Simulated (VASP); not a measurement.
# WS2 in VASP: single point with LDA

Aim: the single point of WS2 with LDA.

All numbers are computed with VASP 6.6.1; they aren't measurements. Logs are shortened: lines on timing, memory, paths and dates and some standing lists are left out, and cuts for length are marked.

**1. The cell of the first run**

The cell holds a sheet with vacuum, 3 atoms: a = 3.170 Å, b = 3.170 Å, c = 17.140 Å, α = 90.00°, β = 90.00°, γ = 120.00°.

**2. Single point, LDA**

INCAR reads:

```
SYSTEM = WS2
ALGO = Normal ; DIPOL = 0.5 0.5 0.500
EDIFF = 1E-6 ; ENCUT = 400
GGA = CA ; GGA_COMPAT = .False.
IDIPOL = 3 ; ISIF = 2
ISMEAR = 0 ; LASPH = .True.
LCHARG = .True. ; LDIPOL = .True.
LELF = .True. ; LREAL = .False.
LVACPOTAV = .True. ; LVHAR = .True.
LWAVE = .False. ; NBANDS = 20
NELM = 120 ; NELMDL = -8
PREC = Accurate ; SIGMA = 0.03
```

KPOINTS reads:

```
k-points
0
Gamma
  12 12 1
  0 0 0
```

POSCAR reads:

```
WS2
1.0
    3.1700000000      0.0000000000      0.0000000000
   -1.5850000000      2.7453005300      0.0000000000
    0.0000000000      0.0000000000     17.1400000000
S W
2 1
Direct
    0.6666670000      0.3333330000      0.4084014002
    0.6666670000      0.3333330000      0.5915985998
    0.3333330000      0.6666670000      0.5000000000
```

Potentials or basis: VASP PAW LDA potentials, release 64 (S, W_sv).

Launch:

```sh
$ cat potpaw_LDA.64/S/POTCAR potpaw_LDA.64/W_sv/POTCAR > POTCAR
$ mpirun -np 1 vasp_std > vasp.out
```

OUTCAR:

```text
SYSTEM = WS2
   EDIFF = 1E-6
   ENCUT = 400
   GGA = CA
   ISIF = 2
   ISMEAR = 0
   LASPH = .True.
   LREAL = .False.
   NELM = 120
   NELMDL = -8
   PREC = Accurate

 ion  position               nearest neighbor table
   1  0.667  0.333  0.408-   3 2.41   3 2.41   3 2.41
   2  0.667  0.333  0.592-   3 2.41   3 2.41   3 2.41
   3  0.333  0.667  0.500-   1 2.41   2 2.41   1 2.41   2 2.41   1 2.41   2 2.41

  LATTYP: Found a hexagonal cell.
 ALAT       =     3.1700000000
 C/A-ratio  =     5.4069400631

  Lattice vectors:

 A1 = (   3.1700000000,   0.0000000000,   0.0000000000)
 A2 = (  -1.5850000000,   2.7453005300,   0.0000000000)
 A3 = (   0.0000000000,   0.0000000000,  17.1400000000)

Analysis of symmetry for initial positions (statically):
=====================================================================
 Subroutine PRICEL returns:
 Original cell was already a primitive cell.

 Routine SETGRP: Setting up the symmetry group for a
 hexagonal supercell.

 Subroutine GETGRP returns: Found 12 space group operations
 (whereof 12 operations were pure point group operations)
 out of a pool of 24 trial point group operations.

The static configuration has the point symmetry D_3h.

Analysis of symmetry for dynamics (positions and initial velocities):
=====================================================================
 Subroutine PRICEL returns:
 Original cell was already a primitive cell.

 Routine SETGRP: Setting up the symmetry group for a
 hexagonal supercell.

 Subroutine GETGRP returns: Found 12 space group operations
 (whereof 12 operations were pure point group operations)
 out of a pool of 24 trial point group operations.

The dynamic configuration has the point symmetry D_3h.

 Subroutine INISYM returns: Found 12 space group operations
 (whereof 12 operations are pure point group operations),
 and found     1 'primitive' translations

----------------------------------------------------------------------------------------

                                     Primitive cell

  volume of cell :     149.1626

  direct lattice vectors                    reciprocal lattice vectors
     3.170000000  0.000000000  0.000000000     0.315457413  0.182129422  0.000000000
    -1.585000000  2.745300530  0.000000000     0.000000000  0.364258845  0.000000000
     0.000000000  0.000000000 17.140000000     0.000000000  0.000000000  0.058343057

  length of vectors
     3.170000000  3.170000000 17.140000000     0.364258845  0.364258845  0.058343057

  position of ions in fractional coordinates (direct lattice)
     0.666667000  0.333333000  0.408401400
     0.666667000  0.333333000  0.591598600
     0.333333000  0.666667000  0.500000000

  ion indices of the primitive-cell ions
   primitive index   ion index
                 1           1
                 2           2
                 3           3

----------------------------------------------------------------------------------------

 KPOINTS: k-points

Automatic generation of k-mesh.
 Grid dimensions read from file:
 generate k-points for:   12   12    1

 Generating k-lattice:

  Cartesian coordinates                     Fractional coordinates (reciprocal lattice)
     0.026288118  0.015177452  0.000000000     0.083333333  0.000000000  0.000000000
     0.000000000  0.030354904  0.000000000     0.000000000  0.083333333  0.000000000
     0.000000000  0.000000000  0.058343057     0.000000000  0.000000000  1.000000000

  Length of vectors
     0.030354904  0.030354904  0.058343057

  Shift w.r.t. Gamma in fractional coordinates (k-lattice)
     0.000000000  0.000000000  0.000000000

 Subroutine IBZKPT returns following result:
 ===========================================

 Found     19 irreducible k-points:

 Following reciprocal coordinates:
            Coordinates               Weight
  0.000000  0.000000  0.000000      1.000000
  0.083333  0.000000  0.000000      6.000000
  0.166667  0.000000  0.000000      6.000000
  0.250000  0.000000  0.000000      6.000000
  0.333333 -0.000000  0.000000      6.000000
  0.416667  0.000000  0.000000      6.000000
[... 11 lines left out ...]
  0.333333  0.250000  0.000000     12.000000
  0.333333  0.333333  0.000000      2.000000
   k-points           NKPTS =     19   k-points in BZ     NKDIM =     19   number of bands    NBANDS=     20
   number of dos      NEDOS =    301   number of ions     NIONS =      3
   total plane-waves  NPLWV =  64512
   dimension x,y,z NGX =    24 NGY =   24 NGZ =  112
   dimension x,y,z NGXF=    48 NGYF=   48 NGZF=  224
   ions per type =               2   1
   NGX,Y,Z   is equivalent  to a cutoff of  12.59, 12.59, 10.86 a.u.
   NGXF,Y,Z  is equivalent  to a cutoff of  25.17, 25.17, 21.73 a.u.
 SYSTEM =  WS2
   PREC   = accura    normal or accurate (medium, high low for compatibility)
   ISTART =      0    job   : 0-new  1-cont  2-samecut
   ICHARG =      2    charge: 1-file 2-atom 10-const
   ISPIN  =      1    spin polarized calculation?
   LNONCOLLINEAR =      F non collinear calculations
   LSORBIT =      F    spin-orbit coupling
   LASPH  =      T    aspherical Exc in radial PAW
   ENCUT  =  400.0 eV  29.40 Ry    5.42 a.u.   5.17  5.17 27.95*2*pi/ulx,y,z
   NELM   =    120;   NELMIN=  2; NELMDL= -8     # of ELM steps
   EDIFF  = 0.1E-05   stopping-criterion for ELM
   LREAL  =      F    real-space projection
   EDIFFG = 0.1E-04   stopping-criterion for IOM
   NSW    =      0    number of steps for IOM
   IBRION =     -1    ionic relax: 0-MD 1-quasi-New 2-CG
   NFREE  =      0    steps in history (QN), initial steepest desc. (CG)
   ISIF   =      2    stress and relaxation
   ISYM   =      2    0-nonsym 1-usesym 2-fastsym
   POTIM  = 0.5000    time-step for ionic-motion
   TEBEG  =    0.0;   TEEND  =   0.0 temperature during run
   PSTRESS=    0.0 pullay stress
   NELECT =      26.0000    total number of electrons
   NUPDOWN=      -1.0000    fix difference up-down
   EMIN   =  10.00;   EMAX   =-10.00  energy-range for DOS
   EFERMI =   0.00;   METHOD = LEGACY
   ISMEAR =     0;   SIGMA  =   0.03  broadening in eV -4-tet -1-fermi 0-gaus
   EFERMI_NEDOS =   21; number of points for ismear=-14 and -15
   IALGO  =     38    algorithm
   IMIX   =      4    mixing-type and parameters
     AMIX     =   0.40;   BMIX     =  1.00
     AMIX_MAG =   1.60;   BMIX_MAG =  1.00
  volume/ion in A,a.u.               =      49.72       335.53
  Fermi-wavevector in a.u.,A,eV,Ry     =   0.914491  1.728137 11.378460  0.836293
  Thomas-Fermi vector in A             =   2.039124
   LORBIT       =      0    0 simple, 1 ext, 2 COOP (PROOUT), +10 PAW based schemes
   GGA     = CA    functional components
   LHFCALC =     F    Hartree Fock is set to
   AEXX    =    0.0000 exact exchange contribution
   IVDW    =     0    specifies the selected vdW correction
   LEPSILON=     F    determine dielectric tensor
   LRPA    =     F    only Hartree local field effects (RPA)
 non-spin polarized calculation
 Gauss-broadening in eV      SIGMA  =   0.03
  energy-cutoff  :      400.00
  volume of cell :      149.16
 maximum number of plane-waves:      2734
 NGX is ok and might be reduce to    24

 number of electron      25.9999996 magnetization

 dipolmoment           0.000000      0.000000     -0.000000 electrons x Angstroem

 Free energy of the ion-electron system (eV)
  ---------------------------------------------------
  ext. energy  EPLUGINS =         0.00000000
  ---------------------------------------------------
  free energy    TOTEN  =       -26.12382900 eV

  energy without entropy =      -26.12382900  energy(sigma->0) =      -26.12382900

 E-fermi :  -1.0624     XC(G=0):  -4.6127

 val. band max:       -1.4440065087   @ k =   0.3333   0.3333   0.0000
 cond. band min:       0.4146632680   @ k =   0.3333   0.3333   0.0000
 fundamental gap:      1.8586697767
 Fermi energy:        -1.0623972058

 k-point     1 :       0.0000    0.0000    0.0000
  band No.  band energies     occupation
      1     -74.9768      2.00000
      2     -39.4919      2.00000
      3     -39.3158      2.00000
      4     -39.3158      2.00000
      5     -16.1245      2.00000
      6     -14.4722      2.00000
[... 12 lines left out ...]
     19       4.2354      0.00000
     20       4.2943      0.00000

 k-point     2 :       0.0833    0.0000    0.0000
  band No.  band energies     occupation
      1     -74.9756      2.00000
      2     -39.4875      2.00000
      3     -39.3401      2.00000
      4     -39.3214      2.00000
      5     -16.0074      2.00000
      6     -14.4293      2.00000
[... 12 lines left out ...]
     19       4.3726      0.00000
     20       4.6307      0.00000

 k-point     3 :       0.1667    0.0000    0.0000
  band No.  band energies     occupation
      1     -74.9722      2.00000
      2     -39.4756      2.00000
      3     -39.4060      2.00000
      4     -39.3368      2.00000
      5     -15.6738      2.00000
      6     -14.3076      2.00000
[... 12 lines left out ...]
     19       4.7639      0.00000
     20       5.4858      0.00000

 k-point     4 :       0.2500    0.0000    0.0000
  band No.  band energies     occupation
      1     -74.9676      2.00000
      2     -39.4948      2.00000
      3     -39.4593      2.00000
      4     -39.3577      2.00000
      5     -15.1774      2.00000
      6     -14.1286      2.00000
[... 314 lines left out ...]
 k-point    18 :       0.3333    0.2500    0.0000
  band No.  band energies     occupation
      1     -74.9568      2.00000
      2     -39.6077      2.00000
      3     -39.5020      2.00000
      4     -39.4206      2.00000
      5     -13.7100      2.00000
      6     -13.5818      2.00000
[... 12 lines left out ...]
     19       6.3308      0.00000
     20       7.6395      0.00000

 k-point    19 :       0.3333    0.3333    0.0000
  band No.  band energies     occupation
      1     -74.9562      2.00000
      2     -39.5795      2.00000
      3     -39.5450      2.00000
      4     -39.4184      2.00000
      5     -13.6138      2.00000
      6     -13.5382      2.00000
[... 12 lines left out ...]
     19       5.6760      0.00000
     20       7.8134      0.00000

------------------------ aborting loop because EDIFF is reached ----------------------------------------

  FORCE on cell =-STRESS in cart. coord.  units (eV):
  Direction    XX          YY          ZZ          XY          YZ          ZX
  --------------------------------------------------------------------------------------
  -------------------------------------------------------------------------------------
  Total       -1.8607866     -1.8607866     -1.5013019      0.0000000      0.0000000      0.0000000
  in kB      -19.9869800    -19.9869800    -16.1257021      0.0000000      0.0000000      0.0000000
  external PRESSURE =     -18.6998874 kB  Pullay stress =       0.0000000 kB

 VOLUME and BASIS-vectors are now :
 -----------------------------------------------------------------------------
  energy-cutoff  :      400.00
  volume of cell :      149.16
      direct lattice vectors                 reciprocal lattice vectors
     3.170000000  0.000000000  0.000000000     0.315457413  0.182129422  0.000000000
    -1.585000000  2.745300530  0.000000000     0.000000000  0.364258845  0.000000000
     0.000000000  0.000000000 17.140000000     0.000000000  0.000000000  0.058343057

 POSITION                                       TOTAL-FORCE (eV/Angst)
 -----------------------------------------------------------------------------------
      1.58500      0.91510      7.00000        -0.000000      0.000000      0.469544
      1.58500      0.91510     10.14000        -0.000000      0.000000     -0.469544
     -0.00000      1.83020      8.57000         0.000000     -0.000000      0.000000
 -----------------------------------------------------------------------------------
    total drift:                                0.000169     -0.000098      0.000000

  FREE ENERGIE OF THE ION-ELECTRON SYSTEM (eV)
  ---------------------------------------------------
  free  energy   TOTEN  =       -26.1238289966 eV

  energy  without entropy=      -26.1238289966  energy(sigma->0) =      -26.12382900

 vacuum level on the upper side and lower side of the slab         4.509         4.509
```

Run time: 52 s. Hardware: 1 thread of Intel Xeon 8481C, shared host; peak memory 0.21 GiB.

Results:

```yaml
Free_energy: -26.1238 eV
Largest_force: 0.470 eV/Å
Band_gap_on_the_k_mesh: 1.86 eV
```

Forces on the atoms (eV/Å):
```
S    0.000  0.000  0.470
S    0.000  0.000 -0.470
W    0.000  0.000  0.000
```

Caveat: spin-orbit coupling is left out, which moves the levels of the heavy elements.
